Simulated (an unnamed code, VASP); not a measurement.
**Two plane-wave programs on YN**

```xyz
2
Lattice="0.0000 2.6394 2.6394 2.6394 0.0000 2.6394 2.6394 2.6394 0.0000" Properties=species:S:1:pos:R:3 pbc="T T T"
Y     0.0000    0.0000    0.0000
N     1.3197    1.3197    1.3197
```

Alike in both runs: functional PBE; k mesh 10 × 10 × 10; occupations gaussian, width 0.02 eV; no spin polarisation.

The unnamed code relaxed the structure, and its values are those at the end. VASP's run is a single point on that final structure, the one shown.

```csv
,VASP,unnamed code
version,VASP 6.6.1,unnamed code
potentials or method,"VASP PAW PBE potentials, release 64 (Y_sv, N), cutoff 600 eV","scalar-relativistic, plane waves, PAW"
valence electrons in the cell,16,16
```

|  | VASP | unnamed code | unnamed code less VASP |
| --- | --- | --- | --- |
| gap on the k mesh at the Fermi level (eV) | 2.05 | 2.06 | +0.014 |
| least direct gap on the mesh (eV) | 2.22 | 2.22 | +0.003 |
| pressure (GPa) | -0.2 | 0.0 | +0.24 |

Run times:

- unnamed code: 8.9 s of wall time on 1 thread of an Arm Neoverse V2, started by `dft run input.yaml --threads 1 --pin off --max-ram 2560MiB --backend cpu --events-out ev --progress --plain --runs-dir out`.

Each run was timed once on a host shared with other jobs, which can slow it. The unnamed code's time covers its whole relaxation, of 4 steps. The unnamed code was a development build.
